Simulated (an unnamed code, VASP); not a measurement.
# Two plane-wave programs on MnPt3

```xyz
4
Lattice="3.8677 0.0000 0.0000 0.0000 3.8677 0.0000 0.0000 0.0000 3.8677" Properties=species:S:1:pos:R:3 pbc="T T T"
Mn    0.0000    0.0000    0.0000
Pt    0.0000    1.9339    1.9339
Pt    1.9339    0.0000    1.9339
Pt    1.9339    1.9339    0.0000
```

Alike in both runs: task single point; functional LDA; k mesh 10 × 10 × 10; occupations gaussian, width 0.05 eV; collinear spin.

```csv
,VASP,unnamed code
version,VASP 6.6.1,unnamed code
potentials or method,"VASP PAW LDA potentials, release 64 (Mn_pv, Pt)","scalar-relativistic, plane waves, PAW"
plane-wave cutoff (eV),500,420
valence electrons in the cell,43,69
```

The unnamed code gave:

- gap on the k mesh at the Fermi level (eV): none
- pressure (GPa): -5.1
- net moment per atom (μB): 1.03
- size of the moment on the site where the two differ most (μB): 3.61

Question: What did VASP give for the same quantities?

Answer: gap on the k mesh at the Fermi level (eV): none; pressure (GPa): -4.8; net moment per atom (μB): 1.03; size of the moment on the site where the two differ most (μB): 3.56.

LDA's correlation is that of Perdew and Zunger in VASP and of Perdew and Wang (1992) in the unnamed code. Site moments also hang on the region over which each program counts them. A gap of «none» marks a metal or a gap that the smearing closes. VASP's potentials hold 43 valence electrons a cell and the unnamed code's 69, so a difference there can come from the potentials and not from the codes.

Neither program's run includes spin-orbit coupling.

Time and hardware:

- unnamed code: 26 s of wall time on 2 threads of an Arm Neoverse N1, started by `dft run input.yaml --threads 2 --pin off --max-ram 5120MiB --backend cpu --events-out ev --progress --plain --runs-dir out`.

Each time is that of a single run on a shared host, so it is rough. A run may also have computed things that aren't shown. The unnamed code was a development build.
